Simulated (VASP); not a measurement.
A run of VASP 6.6.1:

INCAR

```
SYSTEM = B3Pd
  PREC = Accurate
  ENCUT = 500
  EDIFF = 1E-6
  ISMEAR = 0
  SIGMA = 0.2
  LREAL = .False.
  LASPH = .True.
  NELM = 120
  ALGO = Normal
  ISIF = 2
  LWAVE = .False.
  LCHARG = .False.
  GGA = PE
  NBANDS = 29
  GGA_COMPAT = .False.
```

File KPOINTS:

```
regular mesh
0
Gamma
  4 4 5
  0 0 0
```

POSCAR

```
B3Pd
1.0
    4.1802600504      0.0000000000      0.0000000000
    0.0000000000      4.1802600504      0.0000000000
    0.0000000000      0.0000000000      4.5047870124
B Pd
6 2
Direct
    0.7500283922      0.2500283922      0.0000000000
    0.2499716078      0.7499716078      0.0000000000
    0.2500283922      0.2499716078      0.0000000000
    0.7499716078      0.7500283922      0.0000000000
    0.5000000000      0.5000000000      0.5000000000
    0.0000000000      0.0000000000      0.5000000000
    0.0000000000      0.5000000000      0.5000000000
    0.5000000000      0.0000000000      0.5000000000
```

Potentials or basis: VASP PAW PBE potentials, release 64 (B, Pd).

The run is started by

```sh
$ cat potpaw_PBE.64/B/POTCAR potpaw_PBE.64/Pd/POTCAR > POTCAR
$ mpirun -np 1 vasp_std > vasp.out
```

Hardware: 1 thread of Intel Xeon 8259CL (shared host).

How long does it take, and how much memory?

It took 61 s on 1 thread of Intel Xeon 8259CL, on a shared host, peak memory 0.19 GiB. Counts: scf iterations 14, k points 18.
